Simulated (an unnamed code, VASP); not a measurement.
**Two plane-wave programs on KF**

POSCAR

```
KF
1.0
    4.4847157248      0.0000000000      0.0000000000
   -2.2423578624      3.8838777464      0.0000000000
    0.0000000000      0.0000000000      5.2716949957
K F
2 2
Direct
    0.3333333333      0.6666666667      0.2500000000
    0.6666666667      0.3333333333      0.7500000000
    0.6666666667      0.3333333333      0.2500000000
    0.3333333333      0.6666666667      0.7500000000
```

The input INCAR.step1:

```
SYSTEM = KF
PREC = Accurate ; ENCUT = 520
ISMEAR = 0 ; SIGMA = 0.01
LREAL = .FALSE. ; LASPH = .TRUE.
NELM = 60 ; NBANDS = 24
GGA = PE ; ALGO = Normal
EDIFF = 1E-4 ; LWAVE = .TRUE.
LCHARG = .FALSE.
```

INCAR.step2

```
SYSTEM = KF
PREC = Accurate ; ENCUT = 520
EDIFF = 1E-6 ; ISMEAR = 0
SIGMA = 0.01 ; LREAL = .FALSE.
LASPH = .TRUE. ; NELM = 60
ALGO = Normal ; ISIF = 2
LWAVE = .FALSE. ; LCHARG = .TRUE.
METAGGA = R2SCAN ; LMIXTAU = .TRUE.
LELF = .TRUE. ; LVHAR = .TRUE.
NBANDS = 24 ; ISTART = 1
```

The input KPOINTS:

```
Automatic mesh
0
G
  6 6 6
  0 0 0
```

Input for the unnamed code:

```yaml
crystal:
  lattice:
    - [4.4847157248, 0.0, 0.0]
    - [-2.2423578624, 3.8838777464, 0.0]
    - [0.0, 0.0, 5.2716949957]
  atoms:
    - { symbol: K, position: [0.3333333333, 0.6666666667, 0.25] }
    - { symbol: K, position: [0.6666666667, 0.3333333333, 0.75] }
    - { symbol: F, position: [0.6666666667, 0.3333333333, 0.25] }
    - { symbol: F, position: [0.3333333333, 0.6666666667, 0.75] }
kpoints:
  mp_grid: { grid: [6, 6, 6] }
  band_path:
    path:
      - [0.0, 0.0, 0.0]
      - [0.5, 0.0, 0.0]
      - [0.3333333333, 0.3333333333, 0.0]
      - [0.0, 0.0, 0.5]
      - [0.5, 0.0, 0.5]
      - [0.3333333333, 0.3333333333, 0.5]
    npoints: 1
hamiltonian:
  xc: r2scan
scf:
  occupations: { method: fixed }
  n_extra_bands: 5
output:
  forces: true
  stress: true
  eigenvalues: true
```

Alike in both runs: task single point; functional r2SCAN; k mesh 6 × 6 × 6; no spin polarisation.

|  | VASP | unnamed code |
| --- | --- | --- |
| version | VASP 6.6.1 | unnamed code |
| potentials or method | VASP PAW PBE potentials, release 64 (K_sv, F) | plane waves, PAW |
| plane-wave cutoff (eV) | 520 | 500 |
| occupations | gaussian, width 0.01 eV | fixed |
| valence electrons in the cell | 32 | 32 |

|  | VASP | unnamed code | unnamed code less VASP |
| --- | --- | --- | --- |
| gap on the k mesh at the Fermi level (eV) | 5.95 | 5.96 | +0.007 |
| pressure (GPa) | 0.0 | 0.0 | +0.02 |

VASP's potentials were made for PBE, not for r2SCAN.

How long it took:

- unnamed code: 5.5 s of wall time on 2 threads of an Arm Neoverse V1, started by `dft run input.yaml --threads 2 --pin off --max-ram 2764MiB --backend cpu --events-out ev --progress --plain --runs-dir out`.

Each time is that of a single run on a shared host, so it is rough. A time includes anything else that the run computed. The unnamed code was a development build. These times show the scale of the cost.
